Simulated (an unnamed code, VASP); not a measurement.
## TiSi2 in VASP and in the unnamed code

The input INCAR:

```
SYSTEM = TiSi2
  ALGO = Normal
  EDIFF = 1E-7
  ENCUT = 520
  GGA = PS
  ISIF = 2
  ISMEAR = 0
  LASPH = .TRUE.
  LCHARG = .FALSE.
  LREAL = .FALSE.
  LWAVE = .FALSE.
  NBANDS = 29
  NELM = 80
  PREC = Accurate
  SIGMA = 0.1
```

The input KPOINTS:

```
k-points
0
G
  6 6 6
  0 0 0
```

File POSCAR:

```
TiSi2
1.0
    1.7651050200     -6.7592815400      0.0000000000
    1.7651050200      6.7592815400      0.0000000000
    0.0000000000      0.0000000000      3.5651739700
Ti Si
2 4
Direct
    0.8968819200      0.1031180800      0.7500000000
    0.1031180800      0.8968819200      0.2500000000
    0.5582514500      0.4417485500      0.7500000000
    0.4417485500      0.5582514500      0.2500000000
    0.2496851800      0.7503148200      0.7500000000
    0.7503148200      0.2496851800      0.2500000000
```

Input for the unnamed code:

```yaml
crystal:
  lattice:
    - [1.76510502, -6.75928154, 0.0]
    - [1.76510502, 6.75928154, 0.0]
    - [0.0, 0.0, 3.56517397]
  atoms:
    - { symbol: Ti, position: [0.89688192, 0.10311808, 0.75] }
    - { symbol: Ti, position: [0.10311808, 0.89688192, 0.25] }
    - { symbol: Si, position: [0.55825145, 0.44174855, 0.75] }
    - { symbol: Si, position: [0.44174855, 0.55825145, 0.25] }
    - { symbol: Si, position: [0.24968518, 0.75031482, 0.75] }
    - { symbol: Si, position: [0.75031482, 0.24968518, 0.25] }
basis:
  ecutwfc: 420
kpoints:
  mp_grid: { grid: [6, 6, 6] }
hamiltonian:
  xc: pbesol
  pseudopotentials: { kind: paw, paw: { folder: soft_1 } }
scf:
  occupations: { method: gaussian, width: 0.1 }
output:
  forces: true
  stress: true
  eigenvalues: true
```

Alike in both runs: task single point; functional PBEsol; k mesh 6 × 6 × 6; occupations gaussian, width 0.1 eV; no spin polarisation.

|  | VASP | unnamed code |
| --- | --- | --- |
| version | VASP 6.6.1 | unnamed code |
| potentials or method | VASP PAW PBE potentials, release 64 (Ti_sv, Si) | scalar-relativistic, plane waves, PAW |
| plane-wave cutoff (eV) | 520 | 420 |
| valence electrons in the cell | 40 | 40 |

|  | VASP | unnamed code | unnamed code less VASP |
| --- | --- | --- | --- |
| gap on the k mesh at the Fermi level (eV) | none | none | - |
| pressure (GPa) | -2.0 | -2.2 | -0.15 |
| traceless stress, the component that is largest in VASP (GPa) | -0.32 | -0.28 | +0.040 |
| rms of the force components (eV/Å) | 0.078 | 0.078 | -0.0001 |

VASP's potentials were made for PBE, not for PBEsol, and the unnamed code warns of the same on its side. Atom by atom the forces differ by 0.000 eV/Å (rms over components). A gap of «none» marks a metal or a gap that the smearing closes. With one functional, cell and mesh, what is left measures potentials, basis and numerics.

Run times:

- unnamed code: 1 s of wall time on 4 threads of an Intel Xeon 6975P-C (Granite Rapids), started by `dft run input.yaml --threads 4 --pin off --max-ram 10240MiB --backend cpu --events-out ev --progress --plain --runs-dir out`.

Each run was timed once on a host shared with other jobs, which can slow it. A run may also have computed things that aren't shown. The unnamed code was a development build.
